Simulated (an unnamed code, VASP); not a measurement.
ZrS2 in VASP and in the unnamed code

Contents of INCAR:

```
ALGO = Normal ; DIPOL = 0.5 0.5 0.500
EDIFF = 1E-6 ; ENCUT = 400
GGA = PE ; GGA_COMPAT = F
IDIPOL = 3 ; ISIF = 2
ISMEAR = 0 ; IVDW = 12
LASPH = T ; LCHARG = F
LDIPOL = T ; LREAL = F
LWAVE = F ; NBANDS = 19
NELM = 120 ; NELMDL = -8
PREC = Accurate ; SIGMA = 0.02
```

Contents of KPOINTS:

```
k-points
0
Gamma
  9 9 1
```

POSCAR

```
ZrS2
1.0
    3.5420000000      0.0000000000      0.0000000000
   -1.7710000000      3.0674619802      0.0000000000
    0.0000000000      0.0000000000     32.0000000000
Zr S
1 2
Direct
    0.0000000000      0.0000000000      0.5000000000
    0.3333333333      0.6666666667      0.5513750000
    0.3333333333      0.6666666667      0.4486250000
```

Input for the unnamed code:

```yaml
crystal:
  lattice:
    - [3.542, 0.0, 0.0]
    - [-1.771, 3.0674619802, 0.0]
    - [0.0, 0.0, 32.0]
  atoms:
    - { symbol: Zr, position: [0.0, 0.0, 0.5] }
    - { symbol: S, position: [0.3333333333, 0.6666666667, 0.551375] }
    - { symbol: S, position: [0.3333333333, 0.6666666667, 0.448625] }
  periodic: [true, true, false]
basis:
  ecutwfc: 420
kpoints:
  mp_grid: { grid: [9, 9, 1] }
hamiltonian:
  xc: pbe
  pseudopotentials: { kind: paw, paw: { folder: soft_1 } }
  dispersion: d3bj
scf:
  occupations: { method: gaussian, width: 0.02 }
output:
  forces: true
  stress: true
  eigenvalues: true
```

Alike in both runs: task single point; functional PBE; dispersion D3(BJ); k mesh 9 × 9 × 1; occupations gaussian, width 0.02 eV; no spin polarisation.

|  | VASP | unnamed code |
| --- | --- | --- |
| version | VASP 6.6.1 | unnamed code |
| potentials or method | VASP PAW PBE potentials, release 64 (Zr_sv, S), cutoff 400 eV | scalar-relativistic, plane waves, PAW |
| valence electrons in the cell | 24 | 24 |

The unnamed code gave:

| Property | Result |
| --- | --- |
| gap on the k mesh at the Fermi level (eV) | 1.05 |
| least direct gap on the mesh (eV) | 1.33 |
| rms of the force components (eV/Å) | 0.451 |

Q: Which values does VASP return?

A: gap on the k mesh at the Fermi level (eV): 1.06; least direct gap on the mesh (eV): 1.34; rms of the force components (eV/Å): 0.450.

Atom by atom the forces differ by 0.000 eV/Å (rms over components).

Run times:

|  | VASP | unnamed code |
| --- | --- | --- |
| wall time | not given | 6.3 s |
| run on | 1 core | 1 thread |
| processor | Intel Xeon 6975P-C (Granite Rapids) | AMD EPYC 7R43 (Zen 3) |
| launch command | `mpirun -np 1 vasp_std > vasp.out` | `dft run input.yaml --threads 1 --pin off --max-ram 3072MiB --backend cpu --events-out ev --progress --plain --runs-dir out` |

Each time is that of a single run on a shared host, so it is rough. A time includes anything else that the run computed. The unnamed code was a development build.
